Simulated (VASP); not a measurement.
Here is a VASP 6.6.1 calculation.

The input POSCAR:

```
BaTiO3
1.0
    2.8401263243      1.6397476979      2.3314025156
   -2.8401263243      1.6397476979      2.3314025156
    0.0000000000     -3.2794953957      2.3314025156
Ba Ti O
1 1 3
Direct
    0.0012646395      0.0012646395      0.0012646395
    0.5146666950      0.5146666950      0.5146666950
    0.4882375836      0.9786944983      0.4882375836
    0.4882375836      0.4882375836      0.9786944983
    0.9786944983      0.4882375836      0.4882375836
```

Contents of INCAR.step1:

```
SYSTEM = BaTiO3
  PREC = Accurate
  ENCUT = 660
  ISMEAR = 0
  SIGMA = 0.02
  LREAL = .False.
  LASPH = .True.
  NELM = 120
  NBANDS = 28
  GGA = PE
  ALGO = Normal
  EDIFF = 1E-5
  LWAVE = .True.
  LCHARG = .False.
  GGA_COMPAT = .False.
```

Contents of INCAR.step2:

```
SYSTEM = BaTiO3
  PREC = Accurate
  ENCUT = 660
  EDIFF = 1E-6
  ISMEAR = 0
  SIGMA = 0.02
  LREAL = .False.
  LASPH = .True.
  NELM = 120
  ALGO = Normal
  ISIF = 2
  LWAVE = .False.
  LCHARG = .True.
  METAGGA = R2SCAN
  LMIXTAU = .True.
  LELF = .True.
  LVHAR = .True.
  NBANDS = 28
  ISTART = 1
  GGA_COMPAT = .False.
```

File KPOINTS:

```
regular mesh
0
Gamma
  9 9 9
  0 0 0
```

Potentials or basis: VASP PAW PBE potentials, release 64 (Ba_sv, Ti_sv, O).

Command:

```sh
$ cat potpaw_PBE.64/Ba_sv/POTCAR potpaw_PBE.64/Ti_sv/POTCAR potpaw_PBE.64/O/POTCAR > POTCAR
$ cp INCAR.step1 INCAR
$ mpirun -np 1 vasp_std > vasp.out
$ cp INCAR.step2 INCAR
$ mpirun -np 1 vasp_std > vasp.out
```

(1) What does it give for the band gap on the k mesh?

(2) Predict the largest force.

(3) What does it give for the pressure?

Results:

(1) 2.88 eV (least direct gap 3.31 eV).

(2) 0.161 eV/Å.

(3) 1.7 GPa.

Caveat: the PAW data sets were made with another functional, which shifts forces and pressure a little; spin-orbit coupling is left out, which moves the levels of the heavy elements.

Cost: the r2SCAN single point behind this (5 atoms in its input) took 24 min (wall time) on one MPI rank of virtual AMD Turin. The host was shared with other jobs.
